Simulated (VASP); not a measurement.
The system is TlHg3S2.

```xyz
6
Lattice="6.6003 0.0000 0.0000 -3.3002 5.7160 0.0000 0.0000 0.0000 3.9159" Properties=species:S:1:pos:R:3 pbc="T T T"
Tl    0.0000    0.0000    0.0000
Hg    3.3002    0.0000    1.9579
Hg    1.6501    2.8580    1.9579
Hg   -1.6501    2.8580    1.9579
S     0.0000    3.8107    0.0000
S     3.3002    1.9053    0.0000
```

The cell was generated, and may not be a known phase.

| Item | Value |
| --- | --- |
| Program | VASP 6.6.1 |
| Task | relaxation of cell and atoms |
| Functional | PBE |
| Potentials or basis | VASP PAW PBE potentials, release 64 (Tl_d, Hg, S) |
| Cutoff | 500 eV |
| k mesh | 2 × 2 × 3 |
| Occupations | gaussian, width 0.15 eV |
| Spin | no spin polarisation |

At the start: pressure 4.5 GPa; volume 24.62 Å³/atom.

Q: Where does the relaxation end?

A: Over 5 steps the energy falls by 39.4 meV/atom and the volume is 26.87 Å³/atom (+9.1 %); space group P6/mmm (No. 191, to 0.1 Å) before and after.

The path:
```
step  energy change (eV)  largest force (eV/Å)  pressure (GPa)  volume (Å³)
   1              0.0000                0.0000            4.49       147.74
   2             -0.2312                0.0000           -0.49       162.90
   3             -0.2326                0.0000           -0.21       161.67
   4             -0.2325                0.0000           -0.28       161.96
   5             -0.2365                0.0000           -0.21       161.23
```

Final structure:
```
Tl Hg S
1.0
     6.69690    0.00000    0.00000
    -3.34845    5.79969    0.00000
     0.00000    0.00000    4.15112
Tl Hg S
1 3 2
Direct
  0.00000 0.00000 0.00000
  0.50000 0.00000 0.50000
  0.50000 0.50000 0.50000
  0.00000 0.50000 0.50000
  0.33333 0.66667 0.00000
  0.66667 0.33333 0.00000
```

Caveat: the k points lie up to 0.54 Å⁻¹ apart in the final cell, too coarse for converged energies and pressures of a metal.

Time and hardware: the PBE cell relaxation behind this (6 atoms in its input) needed 2 min of wall time on one MPI rank of Intel Xeon 8481C. Launch command: `mpirun -np 1 vasp_std > vasp.out`. The host was shared, so the time is rough.
